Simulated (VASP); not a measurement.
Input of a VASP 6.6.1 run:

File INCAR:

```
SYSTEM = SbMo
PREC = Accurate
ENCUT = 600
EDIFF = 1E-7
ISMEAR = -1
SIGMA = 0.08
LREAL = .False.
LASPH = .True.
NELM = 80
ALGO = Normal
ISIF = 3
LWAVE = .False.
LCHARG = .False.
GGA = PS
IBRION = 2
NSW = 60
EDIFFG = -0.005
PSTRESS = 930.0
```

KPOINTS

```
Automatic mesh
0
Gamma
  10 10 6
  0 0 0
```

Contents of POSCAR:

```
SbMo
1.0
    3.5214240983      0.0000000000      0.0000000000
   -1.7607120491      3.0496427266      0.0000000000
    0.0000000000      0.0000000000      5.4582073523
Sb Mo
2 2
Direct
    0.0000000000      0.0000000000      0.0000000000
    0.0000000000      0.0000000000      0.5000000000
    0.3333333333      0.6666666667      0.2500000000
    0.6666666667      0.3333333333      0.7500000000
```

Potentials or basis: VASP PAW PBE potentials, release 64 (Sb, Mo_sv).

The run is started by

```sh
$ cat potpaw_PBE.64/Sb/POTCAR potpaw_PBE.64/Mo_sv/POTCAR > POTCAR
$ mpirun -np 1 vasp_std > vasp.out
```

Task: What does it give for the band gap on the k mesh?

Result: Zero (bands 19 and 20 overlap by 2.06 eV).

Task: Estimate the relaxed cell.

Result: a = 2.845 Å, b = 2.845 Å, c = 7.868 Å, α = 90.00°, β = 90.00°, γ = 120.00°.

Task: Predict the relaxed volume.

Result: 13.79 Å³/atom.

Task: Predict the space group after relaxing (to 0.1 Å).

Result: P6_3/mmc (No. 194).

Final structure:
```
CELL_PARAMETERS angstrom
2.84479 0.00000 0.00000
-1.42239 2.46366 0.00000
0.00000 0.00000 7.86824
ATOMIC_POSITIONS crystal
Sb 0.00000 0.00000 0.00000
Sb 0.00000 0.00000 0.50000
Mo 0.33333 0.66667 0.25000
Mo 0.66667 0.33333 0.75000
```

Caveat: the cell is relaxed towards a set pressure, so the run minimises the enthalpy, not the energy; a cell axis changed by over 15 % at a fixed basis, so the end point is rough; the PAW data sets were made with another functional, which shifts forces and pressure a little; spin-orbit coupling is left out, which moves the levels of the heavy elements.

Time and hardware: the PBEsol cell relaxation behind this (4 atoms in its input) took 12 min (wall time) on one MPI rank of Intel Xeon Platinum 8488C (Sapphire Rapids). The host was shared, so the time is rough.
